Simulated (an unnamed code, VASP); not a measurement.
# BiSb in VASP and in the unnamed code

```
Sb Bi
1.0
     4.02800    0.00000    0.00000
    -2.01400    3.48835    0.00000
     0.00000    0.00000   28.00000
Sb Bi
1 1
Direct
  0.33333 0.66667 0.51300
  0.66667 0.33333 0.48700
```

Alike in both runs: task single point; functional PBE; dispersion D3(BJ); k mesh 9 × 9 × 1; occupations gaussian, width 0.02 eV; no spin polarisation.

|  | VASP | unnamed code |
| --- | --- | --- |
| version | VASP 6.6.1 | unnamed code |
| potentials or method | VASP PAW PBE potentials, release 64 (Sb, Bi_d) | scalar-relativistic, plane waves, PAW |
| plane-wave cutoff (eV) | 400 | 420 |
| valence electrons in the cell | 20 | 30 |

|  | VASP | unnamed code | unnamed code less VASP |
| --- | --- | --- | --- |
| rms of the force components (eV/Å) | 4.108 | 4.136 | +0.0283 |

Atom by atom the forces differ by 0.028 eV/Å (rms over components). VASP's potentials hold 20 valence electrons a cell and the unnamed code's 30, so a difference there can come from the potentials and not from the codes.

Neither program's run includes spin-orbit coupling.

Time and hardware:

- unnamed code: 8 s of wall time on 1 thread of an Arm Neoverse V2, started by `dft run input.yaml --threads 1 --pin off --max-ram 3072MiB --backend cpu --events-out ev --progress --plain --runs-dir out`.

Each run was timed once on a shared host, so it is rough. A time includes anything else that the run computed. The unnamed code was a development build. These times show the scale of the cost.
